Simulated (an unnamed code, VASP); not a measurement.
# Sc2Ge: VASP beside the unnamed code

The input INCAR:

```
SYSTEM = Sc2Ge
PREC = Accurate
ENCUT = 600
EDIFF = 1E-6
ISMEAR = 0
SIGMA = 0.1
LREAL = .FALSE.
LASPH = .TRUE.
NELM = 60
ALGO = Fast
ISIF = 3
LWAVE = .FALSE.
LCHARG = .FALSE.
GGA = PE
IBRION = 2
NSW = 90
EDIFFG = -0.04
```

File KPOINTS:

```
Automatic mesh
0
G
  4 4 4
  0 0 0
```

POSCAR

```
Sc2Ge
1.0
   -3.1502403900      3.4914552000      3.1312907000
    3.1502403900     -3.4914552000      3.1312907000
    3.1502403900      3.4914552000     -3.1312907000
Sc Ge
4 2
Direct
    0.8240843400      0.5000000000      0.8240843400
    0.1759156600      0.0000000000      0.6759156600
    0.1759156600      0.5000000000      0.1759156600
    0.8240843400      0.0000000000      0.3240843400
    0.5000000000      0.5000000000      0.0000000000
    0.0000000000      0.5000000000      0.5000000000
```

Input for the unnamed code:

```yaml
crystal:
  lattice:
    - [-3.15024039, 3.4914552, 3.1312907]
    - [3.15024039, -3.4914552, 3.1312907]
    - [3.15024039, 3.4914552, -3.1312907]
  atoms:
    - { symbol: Sc, position: [0.82408434, 0.5, 0.82408434] }
    - { symbol: Sc, position: [0.17591566, 0.0, 0.67591566] }
    - { symbol: Sc, position: [0.17591566, 0.5, 0.17591566] }
    - { symbol: Sc, position: [0.82408434, 0.0, 0.32408434] }
    - { symbol: Ge, position: [0.5, 0.5, 0.0] }
    - { symbol: Ge, position: [0.0, 0.5, 0.5] }
basis:
  ecutwfc: 420
kpoints:
  mp_grid: { grid: [4, 4, 4] }
hamiltonian:
  xc: pbe
scf:
  occupations: { method: gaussian, width: 0.1 }
  lower_state_search: "off"
output:
  forces: true
  stress: true
  eigenvalues: true
relax:
  adjacent_minimum: "off"
  f_tol: 0.04
  max_steps: 70
  cell: { stress_tol: 0.4 }
```

Alike in both runs: task relaxation of cell and atoms; functional PBE; k mesh 4 × 4 × 4; occupations gaussian, width 0.1 eV; no spin polarisation.

|  | VASP | unnamed code |
| --- | --- | --- |
| version | VASP 6.6.1 | unnamed code |
| potentials or method | VASP PAW PBE potentials, release 64 (Sc_sv, Ge_d), cutoff 600 eV | scalar-relativistic, plane waves, PAW |
| valence electrons in the cell | 72 | 72 |

VASP gave:

| Quantity | Value |
| --- | --- |
| gap on the k mesh at the Fermi level, each at its own relaxed structure (eV) | none |
| relaxed volume (Å³/atom) | 28.28 |
| relaxed length of the cell vector where the two differ most in proportion (Å) | 6.093 |

Estimate the unnamed code's values.

gap on the k mesh at the Fermi level, each at its own relaxed structure (eV): none; relaxed volume (Å³/atom): 28.20; relaxed length of the cell vector where the two differ most in proportion (Å): 6.087.

A gap of «none» marks a metal or a gap that the smearing closes.

Noted on VASP's run: the volume moved by over 15 %.

Cost of the runs:

|  | VASP | unnamed code |
| --- | --- | --- |
| wall time | not given | 94 s |
| run on | 1 core | 1 thread |
| processor | AMD EPYC 9R45 (Zen 5) | Intel Xeon at 2.7 GHz |
| launch command | `mpirun -np 1 vasp_std > vasp.out` | `dft run input.yaml --threads 1 --pin off --max-ram 2560MiB --backend cpu --events-out ev --progress --plain --runs-dir out` |

Each time is that of a single run on a host shared with other jobs, which can slow it. The unnamed code's time covers its whole relaxation, of 12 steps. The unnamed code was a development build.
